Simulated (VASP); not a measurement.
## S: single point with PBE

S:

```
CELL_PARAMETERS angstrom
5.67805 0.00000 0.00000
0.00000 5.67805 0.00000
0.00000 0.00000 2.94962
ATOMIC_POSITIONS crystal
S 0.88339 0.88339 0.50000
S 0.11661 0.11661 0.50000
S 0.38339 0.61661 0.00000
S 0.61661 0.38339 0.00000
```

```yaml
Program: VASP 6.6.1
Task: single point
Functional: PBE
Potentials_or_basis: VASP PAW PBE potentials, release 64 (S)
Cutoff: 500 eV
k_mesh: 4 × 4 × 6
Occupations: gaussian, width 0.058 eV
Spin: no spin polarisation
Dipole_correction: no
Further_INCAR_settings: ALGO = Normal; EDIFF = 1e-06; NBANDS = 20
```

* Pressure: 1.7 GPa
* Largest force: 0.565 eV/Å
* Band gap on the k mesh: zero (bands 12 and 13 overlap by 1.98 eV)

Forces in eV/Å, atoms in the order of the input:
```
S   -0.400 -0.400  0.000
S    0.400  0.400  0.000
S   -0.400  0.400  0.000
S    0.400 -0.400  0.000
```

Stress tensor (GPa, compression positive):
```
2.44 0.00 0.00
0.00 2.44 0.00
0.00 0.00 0.34
```

Levels at points of the mesh, in eV from the Fermi level:
```csv
k point,band 9,band 10,band 11,band 12,band 13,band 14,band 15,band 16
"(0.00, 0.00, 0.00)",-2.54,-1.34,-0.85,0.75,2.57,2.57,4.57,4.57
"(0.50, 0.00, 0.00)",-1.11,-1.11,-0.85,-0.85,2.58,2.58,3.27,3.27
"(0.50, 0.50, 0.00)",-1.09,-1.09,-0.56,-0.56,2.53,2.53,4.33,4.33
"(0.00, 0.00, 0.50)",-3.69,-3.69,-2.01,-2.01,-0.09,-0.09,3.91,3.91
"(0.50, 0.00, 0.50)",-3.46,-3.46,-2.43,-2.43,0.27,0.27,5.16,5.16
"(0.50, 0.50, 0.50)",-4.09,-4.09,-1.71,-1.71,0.46,0.46,3.95,3.95
```

It took 30 s on 1 thread of Intel(R) Xeon(R) Platinum 8259CL CPU @ 2.50GHz (Skylake/Cascade Lake), on a shared host, peak memory 0.19 GiB.

Caveat: this functional lacks dispersion, which holds the molecules together, so the pressure and a relaxed volume are unreliable.
